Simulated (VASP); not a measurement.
The system is AlAs.

```
CELL_PARAMETERS angstrom
0.00000 2.84914 2.84914
2.84914 0.00000 2.84914
2.84914 2.84914 0.00000
ATOMIC_POSITIONS crystal
As 0.75000 0.75000 0.75000
Al 0.00000 0.00000 0.00000
```

This cell differs from its parent crystal: volume scaled by 1.02.

Base run:

* Program: VASP 6.6.1
* Functional: PBEsol
* Potentials or basis: VASP PAW PBE potentials, release 64 (As, Al)
* Cutoff: 500 eV
* k mesh: 8 × 8 × 8
* Occupations: fermi-dirac, width 0.05 eV
* Spin: no spin polarisation

Its results: band gap on the k mesh 1.35 eV, indirect (least direct gap 1.83 eV); pressure -0.6 GPa.

Task: The run is repeated on the same cell with these changes: functional from PBEsol to PBE; dispersion from none to D3(BJ). What comes out?

Result: Band gap on the k mesh 1.47 eV, indirect (least direct gap 1.90 eV); pressure -1.1 GPa.

Several settings changed at once, so the effect can't be laid on one alone.

Caveats: the PAW data sets were made with another functional, which shifts forces and pressure a little (some runs).

A k mesh can miss the band edges.

Wall-clock times with 2 atoms in the input: PBEsol single point, 15 s on one MPI rank of Intel Xeon 6975P-C; PBE+D3(BJ) single point, 17 s on one MPI rank of Intel Xeon Platinum 8488C (Sapphire Rapids). Launch command: `mpirun -np 1 vasp_std > vasp.out`. Each time covers all that its run computed. The hosts were shared with other jobs.
